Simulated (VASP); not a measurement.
# TiCo in VASP: a series of runs

Aim: see how the results for TiCo move with the level of theory and the settings. Levels: PBE, PBEsol+D3(BJ), PBEsol+D4, PBE0. Tasks: single point, relaxation of cell and atoms.

Program: VASP 6.6.1. These are calculated values, not measurements. Logs are shortened: lines on timing, memory, paths and dates and some standing lists are left out, and cuts for length are marked.

## (1) The cell of the first run

The structure is cubic, space group Pm-3m (No. 221). Conventional cell: a = 2.986 Å, b = 2.986 Å, c = 2.986 Å, α = 90.00°, β = 90.00°, γ = 90.00°. Within 3.4 Å of Co (site symmetry m-3m) lie 8 Ti at 2.59 Å and 6 Co at 2.99 Å. Ti (site symmetry m-3m) has 8 Co at 2.59 Å and 6 Ti at 2.99 Å within 3.4 Å.

## (2) Single point, PBE, collinear spin, ferromagnetic start

INCAR reads:

```
SYSTEM = TiCo
PREC = Accurate ; ENCUT = 520
EDIFF = 1E-7 ; ISMEAR = 0
SIGMA = 0.012 ; LREAL = .False.
LASPH = .True. ; NELM = 150
ALGO = Normal ; ISIF = 2
LWAVE = .False. ; LCHARG = .False.
ISPIN = 2 ; MAGMOM = 2 1
LORBIT = 11 ; LMAXMIX = 4
GGA = PE ; NBANDS = 22
```

KPOINTS reads:

```
regular mesh
0
Gamma
  9 9 9
  0 0 0
```

POSCAR reads:

```
TiCo
1.0
    2.9861109900      0.0000000000      0.0000000000
    0.0000000000      2.9861109900      0.0000000000
    0.0000000000      0.0000000000      2.9861109900
Co Ti
1 1
Direct
    0.5000000000      0.5000000000      0.5000000000
    0.0000000000      0.0000000000      0.0000000000
```

Potentials or basis: VASP PAW PBE potentials, release 64 (Co, Ti_sv).

Launch:

```bash
cat potpaw_PBE.64/Co/POTCAR potpaw_PBE.64/Ti_sv/POTCAR > POTCAR
mpirun -np 1 vasp_std > vasp.out
```

OUTCAR:

```text
SYSTEM = TiCo
   PREC = Accurate
   ENCUT = 520
   EDIFF = 1E-7
   ISMEAR = 0
   LREAL = .False.
   LASPH = .True.
   NELM = 150
   ISIF = 2
   ISPIN = 2
   LORBIT = 11
   GGA = PE

 ion  position               nearest neighbor table
   1  0.500  0.500  0.500-   2 2.59   2 2.59   2 2.59   2 2.59   2 2.59   2 2.59   2 2.59   2 2.59

   2  0.000  0.000  0.000-   1 2.59   1 2.59   1 2.59   1 2.59   1 2.59   1 2.59   1 2.59   1 2.59

  LATTYP: Found a simple cubic cell.
 ALAT       =     2.9861109900

  Lattice vectors:

 A1 = (   2.9861109900,   0.0000000000,   0.0000000000)
 A2 = (   0.0000000000,   2.9861109900,   0.0000000000)
 A3 = (   0.0000000000,   0.0000000000,   2.9861109900)

Analysis of symmetry for initial positions (statically):
=====================================================================
 Subroutine PRICEL returns:
 Original cell was already a primitive cell.

 Routine SETGRP: Setting up the symmetry group for a
 simple cubic supercell.

 Subroutine GETGRP returns: Found 48 space group operations
 (whereof 48 operations were pure point group operations)
 out of a pool of 48 trial point group operations.

The static configuration has the point symmetry O_h .

Analysis of symmetry for dynamics (positions and initial velocities):
=====================================================================
 Subroutine PRICEL returns:
 Original cell was already a primitive cell.

 Routine SETGRP: Setting up the symmetry group for a
 simple cubic supercell.

 Subroutine GETGRP returns: Found 48 space group operations
 (whereof 48 operations were pure point group operations)
 out of a pool of 48 trial point group operations.

The dynamic configuration has the point symmetry O_h .

Analysis of structural, dynamic, and magnetic symmetry:
=====================================================================
 Subroutine PRICEL returns:
 Original cell was already a primitive cell.

 Routine SETGRP: Setting up the symmetry group for a
 simple cubic supercell.

 Subroutine GETGRP returns: Found 48 space group operations
 (whereof 48 operations were pure point group operations)
 out of a pool of 48 trial point group operations.

The overall configuration has the point symmetry O_h .

 Subroutine INISYM returns: Found 48 space group operations
 (whereof 48 operations are pure point group operations),
 and found     1 'primitive' translations

----------------------------------------------------------------------------------------

                                     Primitive cell

  volume of cell :      26.6267

  direct lattice vectors                    reciprocal lattice vectors
     2.986110990  0.000000000  0.000000000     0.334883735  0.000000000  0.000000000
     0.000000000  2.986110990  0.000000000     0.000000000  0.334883735  0.000000000
     0.000000000  0.000000000  2.986110990     0.000000000  0.000000000  0.334883735

  length of vectors
     2.986110990  2.986110990  2.986110990     0.334883735  0.334883735  0.334883735

  position of ions in fractional coordinates (direct lattice)
     0.500000000  0.500000000  0.500000000
     0.000000000  0.000000000  0.000000000

  ion indices of the primitive-cell ions
   primitive index   ion index
                 1           1
                 2           2

----------------------------------------------------------------------------------------

 KPOINTS: regular mesh

Automatic generation of k-mesh.
 Grid dimensions read from file:
 generate k-points for:    9    9    9

 Generating k-lattice:

  Cartesian coordinates                     Fractional coordinates (reciprocal lattice)
     0.037209304  0.000000000  0.000000000     0.111111111  0.000000000  0.000000000
     0.000000000  0.037209304  0.000000000     0.000000000  0.111111111  0.000000000
     0.000000000  0.000000000  0.037209304     0.000000000  0.000000000  0.111111111

  Length of vectors
     0.037209304  0.037209304  0.037209304

  Shift w.r.t. Gamma in fractional coordinates (k-lattice)
     0.000000000  0.000000000  0.000000000

 Subroutine IBZKPT returns following result:
 ===========================================

 Found     35 irreducible k-points:

 Following reciprocal coordinates:
            Coordinates               Weight
  0.000000  0.000000  0.000000      1.000000
  0.111111  0.000000  0.000000      6.000000
  0.222222  0.000000  0.000000      6.000000
  0.333333  0.000000  0.000000      6.000000
  0.444444  0.000000  0.000000      6.000000
  0.111111  0.111111  0.000000     12.000000
[... 16 lines left out ...]
  0.333333  0.333333  0.111111     24.000000
  0.444444  0.333333  0.111111     48.000000
 [... further k-points ...]
   k-points           NKPTS =     35   k-points in BZ     NKDIM =     35   number of bands    NBANDS=     22
   number of dos      NEDOS =    301   number of ions     NIONS =      2
   total plane-waves  NPLWV =  13824
   dimension x,y,z NGX =    24 NGY =   24 NGZ =   24
   dimension x,y,z NGXF=    48 NGYF=   48 NGZF=   48
   ions per type =               1   1
   NGX,Y,Z   is equivalent  to a cutoff of  13.36, 13.36, 13.36 a.u.
   NGXF,Y,Z  is equivalent  to a cutoff of  26.72, 26.72, 26.72 a.u.
 SYSTEM =  TiCo
   PREC   = accura    normal or accurate (medium, high low for compatibility)
   ISTART =      0    job   : 0-new  1-cont  2-samecut
   ICHARG =      2    charge: 1-file 2-atom 10-const
   ISPIN  =      2    spin polarized calculation?
   LNONCOLLINEAR =      F non collinear calculations
   LSORBIT =      F    spin-orbit coupling
   LASPH  =      T    aspherical Exc in radial PAW
   ENCUT  =  520.0 eV  38.22 Ry    6.18 a.u.   5.55  5.55  5.55*2*pi/ulx,y,z
   NELM   =    150;   NELMIN=  2; NELMDL= -5     # of ELM steps
   EDIFF  = 0.1E-06   stopping-criterion for ELM
   LREAL  =      F    real-space projection
   EDIFFG = 0.1E-05   stopping-criterion for IOM
   NSW    =      0    number of steps for IOM
   IBRION =     -1    ionic relax: 0-MD 1-quasi-New 2-CG
   NFREE  =      0    steps in history (QN), initial steepest desc. (CG)
   ISIF   =      2    stress and relaxation
   ISYM   =      2    0-nonsym 1-usesym 2-fastsym
   POTIM  = 0.5000    time-step for ionic-motion
   TEBEG  =    0.0;   TEEND  =   0.0 temperature during run
   PSTRESS=    0.0 pullay stress
   NELECT =      21.0000    total number of electrons
   NUPDOWN=      -1.0000    fix difference up-down
   EMIN   =  10.00;   EMAX   =-10.00  energy-range for DOS
   EFERMI =   0.00;   METHOD = LEGACY
   ISMEAR =     0;   SIGMA  =   0.01  broadening in eV -4-tet -1-fermi 0-gaus
   EFERMI_NEDOS =   21; number of points for ismear=-14 and -15
   IALGO  =     38    algorithm
   IMIX   =      4    mixing-type and parameters
     AMIX     =   0.40;   BMIX     =  1.00
     AMIX_MAG =   1.60;   BMIX_MAG =  1.00
  volume/ion in A,a.u.               =      13.31        89.84
  Fermi-wavevector in a.u.,A,eV,Ry     =   1.512546  2.858298 31.127355  2.287796
  Thomas-Fermi vector in A             =   2.622456
   LORBIT       =     11    0 simple, 1 ext, 2 COOP (PROOUT), +10 PAW based schemes
   GGA     = PE    functional components
   LHFCALC =     F    Hartree Fock is set to
   AEXX    =    0.0000 exact exchange contribution
   IVDW    =     0    specifies the selected vdW correction
   LEPSILON=     F    determine dielectric tensor
   LRPA    =     F    only Hartree local field effects (RPA)
 spin polarized calculation
 Gauss-broadening in eV      SIGMA  =   0.01
  energy-cutoff  :      520.00
  volume of cell :       26.63
 maximum number of plane-waves:       739
 NGX is ok and might be reduce to    24

 number of electron      20.9999983 magnetization       0.8360467

 Free energy of the ion-electron system (eV)
  ---------------------------------------------------
  ext. energy  EPLUGINS =         0.00000000
  ---------------------------------------------------
  free energy    TOTEN  =       -15.67476715 eV

  energy without entropy =      -15.67459951  energy(sigma->0) =      -15.67468333

 E-fermi :   9.9579     XC(G=0): -12.5743

 val. band max:        9.9567100001   @ k =   0.3333   0.3333   0.1111
 cond. band min:       9.9583535585   @ k =   0.3333   0.3333   0.0000
 fundamental gap:      0.0016435584
 Fermi energy:         9.9578751129

 spin component 1

 k-point     1 :       0.0000    0.0000    0.0000
  band No.  band energies     occupation
      1     -47.2129      1.00000
      2     -23.3062      1.00000
      3     -23.3062      1.00000
      4     -23.3062      1.00000
      5       2.2476      1.00000
      6       5.7604      1.00000
[... 14 lines left out ...]
     21      29.2534      0.00000
     22      30.8753      0.00000

 k-point     2 :       0.1111    0.0000    0.0000
  band No.  band energies     occupation
      1     -47.2092      1.00000
      2     -23.3417      1.00000
      3     -23.3036      1.00000
      4     -23.3036      1.00000
      5       2.4912      1.00000
      6       5.8553      1.00000
[... 14 lines left out ...]
     21      30.0455      0.00000
     22      30.2704      0.00000

 k-point     3 :       0.2222    0.0000    0.0000
  band No.  band energies     occupation
      1     -47.1999      1.00000
      2     -23.4307      1.00000
      3     -23.2971      1.00000
      4     -23.2971      1.00000
      5       3.1895      1.00000
      6       6.1204      1.00000
[... 14 lines left out ...]
     21      29.3352      0.00000
     22      30.6270      0.00000
[... 476 lines left out ...]
 k-point    23 :       0.3333    0.3333    0.1111
  band No.  band energies     occupation
      1     -47.1639      1.00000
      2     -23.5006      1.00000
      3     -23.4920      1.00000
      4     -23.3024      1.00000
      5       5.4619      1.00000
      6       6.3849      1.00000
[... 14 lines left out ...]
     21      27.3397      0.00000
     22      29.0184      0.00000

 k-point    24 :       0.4444    0.3333    0.1111
  band No.  band energies     occupation
      1     -47.1574      1.00000
      2     -23.5567      1.00000
      3     -23.4876      1.00000
      4     -23.2964      1.00000
      5       5.6740      1.00000
      6       6.2717      1.00000
[... 14 lines left out ...]
     21      26.7273      0.00000
     22      29.7343      0.00000

 [... further k-points ...]

 spin component 2

 k-point     1 :       0.0000    0.0000    0.0000
  band No.  band energies     occupation
      1     -47.2223      1.00000
      2     -23.3162      1.00000
      3     -23.3162      1.00000
      4     -23.3162      1.00000
      5       2.2307      1.00000
      6       6.4125      1.00000
[... 14 lines left out ...]
     21      29.4004      0.00000
     22      30.7529      0.00000

 k-point     2 :       0.1111    0.0000    0.0000
  band No.  band energies     occupation
      1     -47.2186      1.00000
      2     -23.3521      1.00000
      3     -23.3136      1.00000
      4     -23.3136      1.00000
      5       2.4748      1.00000
      6       6.5203      1.00000
[... 14 lines left out ...]
     21      30.1427      0.00000
     22      30.1866      0.00000

 k-point     3 :       0.2222    0.0000    0.0000
  band No.  band energies     occupation
      1     -47.2091      1.00000
      2     -23.4421      1.00000
      3     -23.3070      1.00000
      4     -23.3070      1.00000
      5       3.1757      1.00000
      6       6.7611      1.00000
[... 14 lines left out ...]
     21      29.1971      0.00000
     22      30.5807      0.00000
[... 476 lines left out ...]
 k-point    23 :       0.3333    0.3333    0.1111
  band No.  band energies     occupation
      1     -47.1728      1.00000
      2     -23.5130      1.00000
      3     -23.5044      1.00000
      4     -23.3127      1.00000
      5       5.6055      1.00000
      6       6.8173      1.00000
[... 14 lines left out ...]
     21      27.3895      0.00000
     22      29.0780      0.00000

 k-point    24 :       0.4444    0.3333    0.1111
  band No.  band energies     occupation
      1     -47.1663      1.00000
      2     -23.5698      1.00000
      3     -23.4999      1.00000
      4     -23.3066      1.00000
      5       5.9830      1.00000
      6       6.5521      1.00000
[... 14 lines left out ...]
     21      26.7611      0.00000
     22      29.7077      0.00000

 [... further k-points ...]

------------------------ aborting loop because EDIFF is reached ----------------------------------------

  FORCE on cell =-STRESS in cart. coord.  units (eV):
  Direction    XX          YY          ZZ          XY          YZ          ZX
  --------------------------------------------------------------------------------------
  -------------------------------------------------------------------------------------
  Total       -0.1425170     -0.1425170     -0.1425170      0.0000000      0.0000000      0.0000000
  in kB       -8.5754984     -8.5754984     -8.5754984      0.0000000      0.0000000      0.0000000
  external PRESSURE =      -8.5754984 kB  Pullay stress =       0.0000000 kB

 VOLUME and BASIS-vectors are now :
 -----------------------------------------------------------------------------
  energy-cutoff  :      520.00
  volume of cell :       26.63
      direct lattice vectors                 reciprocal lattice vectors
     2.986110990  0.000000000  0.000000000     0.334883735  0.000000000  0.000000000
     0.000000000  2.986110990  0.000000000     0.000000000  0.334883735  0.000000000
     0.000000000  0.000000000  2.986110990     0.000000000  0.000000000  0.334883735

 POSITION                                       TOTAL-FORCE (eV/Angst)
 -----------------------------------------------------------------------------------
      1.49306      1.49306      1.49306         0.000000      0.000000      0.000000
      0.00000      0.00000      0.00000         0.000000      0.000000      0.000000
 -----------------------------------------------------------------------------------
    total drift:                                0.000000      0.000000     -0.000000

  FREE ENERGIE OF THE ION-ELECTRON SYSTEM (eV)
  ---------------------------------------------------
  free  energy   TOTEN  =       -15.6747671456 eV

  energy  without entropy=      -15.6745995077  energy(sigma->0) =      -15.67468333

 total charge

# of ion       s       p       d       tot
------------------------------------------
    1        0.524   0.460   7.302   8.287
    2        2.247   6.179   1.861  10.286
--------------------------------------------------
tot          2.771   6.639   9.163  18.573

 magnetization (x)

# of ion       s       p       d       tot
------------------------------------------
    1        0.026  -0.006   0.899   0.920
    2       -0.002  -0.014  -0.012  -0.029
--------------------------------------------------
tot          0.023  -0.020   0.887   0.890
```

It took 26 s on 1 thread of Intel Xeon Platinum 8488C (Sapphire Rapids), shared host; peak memory 0.16 GiB.

What came out:

```
Free energy                                           : -15.6748 eV
Pressure                                              : -0.9 GPa
Net moment                                            : 0.84 μB per cell
Site moments                                          : Co +0.92; Ti -0.03 μB
Valence electrons inside the program's atomic spheres : Co 8.29; Ti 10.29
```

## (3) Relaxation of cell and atoms, PBEsol+D3(BJ), collinear spin, ferromagnetic start

INCAR reads:

```
PREC     = Accurate       # precision mode
ENCUT    = 600            # plane-wave cutoff, eV
EDIFF    = 1E-7           # SCF threshold, eV
ISMEAR   = -1             # smearing method
SIGMA    = 0.05           # smearing width, eV
LREAL    = F              # projectors in reciprocal space
LASPH    = T              # aspherical terms in the spheres
NELM     = 150            # most SCF steps
ALGO     = Normal         # electronic algorithm
ISIF     = 3              # what is computed and relaxed
LWAVE    = F              # write WAVECAR
LCHARG   = F              # write CHGCAR
ISPIN    = 2              # spin polarisation
MAGMOM   = 2 1            # initial moments
LORBIT   = 11             # projections on sites
LMAXMIX  = 4              # l up to which the mixer works
GGA      = PS             # functional
IVDW     = 12             # dispersion correction
IBRION   = 2              # ionic algorithm
NSW      = 80             # ionic steps
EDIFFG   = -0.005         # ionic threshold
```

KPOINTS reads:

```
regular mesh
0
Gamma
  9 9 9
```

POSCAR is that of step 2.

Potentials or basis: VASP PAW PBE potentials, release 64 (Co, Ti_sv).

Launch:

```bash
cat potpaw_PBE.64/Co/POTCAR potpaw_PBE.64/Ti_sv/POTCAR > POTCAR
mpirun -np 1 vasp_std > vasp.out
```

Run time: 64 s. Hardware: 1 thread of Intel Xeon Platinum 8488C (Sapphire Rapids), shared host; peak memory 0.18 GiB.

The run converged. Its results:

- Free energy: -18.0288 eV
- Relaxed volume: 12.18 Å³/atom
- Relaxed cell: a = 2.899 Å, b = 2.899 Å, c = 2.899 Å, α = 90.00°, β = 90.00°, γ = 90.00°
- Space group after relaxing (to 0.1 Å): Pm-3m (No. 221)
- Energy gained by relaxing: 57.3 meV/atom
- Ionic steps: 4
- Pressure after relaxing: 0.0 GPa
- Net moment: 0.52 μB per cell
- Site moments: Co +0.55; Ti -0.01 μB
- Valence electrons inside the program's atomic spheres: Co 8.45; Ti 10.43
- Dispersion energy per atom: -0.566 eV

Step by step:
| step | energy change (eV) | largest force (eV/Å) | pressure (GPa) | volume (Å³) |
| --- | --- | --- | --- | --- |
| 1 | 0.0000 | 0.0000 | -14.93 | 26.63 |
| 2 | 0.0402 | 0.0000 | 24.20 | 22.13 |
| 3 | -0.1146 | 0.0000 | -0.29 | 24.40 |
| 4 | -0.1147 | 0.0000 | 0.02 | 24.36 |

Final structure:
```
CELL_PARAMETERS angstrom
2.89877 0.00000 0.00000
0.00000 2.89877 0.00000
0.00000 0.00000 2.89877
ATOMIC_POSITIONS crystal
Co 0.50000 0.50000 0.50000
Ti 0.00000 0.00000 0.00000
```

Levels at points of the mesh, in eV from the Fermi level:
Spin up:
```tsv
k point	band 8	band 9	band 10	band 11	band 12	band 13
(0.00, 0.00, 0.00)	-1.87	-1.87	-1.87	0.65	0.65	3.00
```
Spin down:
| k point | band 8 | band 9 | band 10 | band 11 | band 12 | band 13 |
| --- | --- | --- | --- | --- | --- | --- |
| (0.00, 0.00, 0.00) | -1.53 | -1.53 | -1.53 | 0.97 | 0.97 | 3.07 |

Caveat: the PAW data sets were made with another functional, which shifts forces and pressure a little.

(Continued in part 2 of 3.)
